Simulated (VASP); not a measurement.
Input of a VASP 6.6.1 run:

The input INCAR:

```
PREC     = Accurate       # precision mode
ENCUT    = 520            # plane-wave cutoff, eV
EDIFF    = 1E-6           # SCF threshold, eV
ISMEAR   = -1             # smearing method
SIGMA    = 0.01           # smearing width, eV
LREAL    = F              # projectors in reciprocal space
LASPH    = T              # aspherical terms in the spheres
NELM     = 120            # most SCF steps
ALGO     = Normal         # electronic algorithm
ISIF     = 2              # what is computed and relaxed
LWAVE    = F              # write WAVECAR
LCHARG   = F              # write CHGCAR
GGA      = PE             # functional
NELECT   = 120.0        
NBANDS   = 80             # bands
GGA_COMPAT= F
```

Contents of KPOINTS:

```
Automatic mesh
0
Gamma
  1 1 1
  0.25 0.25 0.25
```

POSCAR

```
MgSi11N15
1.0
    7.6633883300      0.0000000000      0.0000000000
   -3.8316941700      6.6366889800      0.0000000000
    0.0000000000      0.0000000000      5.8522780000
Si N Mg
11 15 1
Direct
    0.2820386760      0.8625171403      0.3764255560
    0.3962655997      0.2496342687      0.1293014447
    0.8448640340      0.5964242127      0.1289672158
    0.1609068771      0.4175747889      0.3691892285
    0.5925338883      0.7514123406      0.3661555381
    0.7661164189      0.1724674764      0.1261527562
    0.2788093148      0.8605762628      0.8711602559
    0.8835518406      0.6790251907      0.6266245383
    0.1613887229      0.4171931227      0.8814747010
    0.5910176552      0.7516217823      0.8823849448
    0.7624011267      0.1318387833      0.6224711130
    0.3405120389      0.6748080275      0.3740839037
    0.6641868688      0.3360348823      0.1366290186
    1.0025802307      0.7123996641      0.3769508215
    0.3318486015      0.9927759188      0.1230117571
    0.6700180783      0.6819731968      0.1241044940
    0.2955103655      0.3023839155      0.3533854680
    0.0134882894      0.3719657509      0.1245815732
    0.7306956012      0.0169536346      0.3633041698
    0.3388907750      0.6744858790      0.8704166138
    0.9988781302      0.7079706483      0.8777002733
    0.4371045246      1.0329357034      0.6156701715
    0.6641689586      0.6792195647      0.6250800116
    0.3035576664      0.3095926306      0.9029246389
    0.0056761286      0.3430407854      0.6256153587
    0.7221413918      0.0190706541      0.8840731763
    0.3732140862      0.2430116892      0.6279211275
```

Potentials or basis: VASP PAW PBE potentials, release 64 (Si, N, Mg).

Launch:

```console
$ cat potpaw_PBE.64/Si/POTCAR potpaw_PBE.64/N/POTCAR potpaw_PBE.64/Mg/POTCAR > POTCAR
$ mpirun -np 1 vasp_std > vasp.out
```

What does it give for the largest force?

3.497 eV/Å.

Forces in eV/Å, atoms in the order of the input:
```
Si   0.328  0.305  0.054
Si  -0.204  0.185 -0.044
Si   0.199  0.145 -0.067
Si  -0.057  0.057 -0.017
Si  -0.018 -0.173 -0.005
Si   0.055  0.178 -0.076
Si   0.432  0.384 -0.178
Si   0.251  0.552 -0.009
Si  -0.027  0.067 -0.009
Si   0.005 -0.105  0.067
Si   0.013 -0.159  0.108
N    0.006 -0.088  0.010
N    0.104  0.281 -0.129
N    0.175  0.290  0.105
N    0.178 -0.001 -0.057
N    0.130  0.131 -0.006
N    0.027 -0.027 -0.124
N   -0.215 -0.060  0.041
N   -0.288  0.128 -0.077
N    0.037 -0.036  0.042
N    0.289  0.436 -0.230
N   -1.390 -3.179  0.436
N    0.038  0.012 -0.028
N   -0.075 -0.044  0.073
N   -0.363 -0.058 -0.041
N    0.017 -0.043  0.217
Mg   0.356  0.823 -0.055
```

Caveat: the cell carries a net charge on a neutralising background, which shifts energy and pressure.

Time and hardware: the PBE single point behind this (27 atoms in its input) took 6.8 min of wall time on one MPI rank of Intel Xeon 8481C. The host was shared with other jobs.
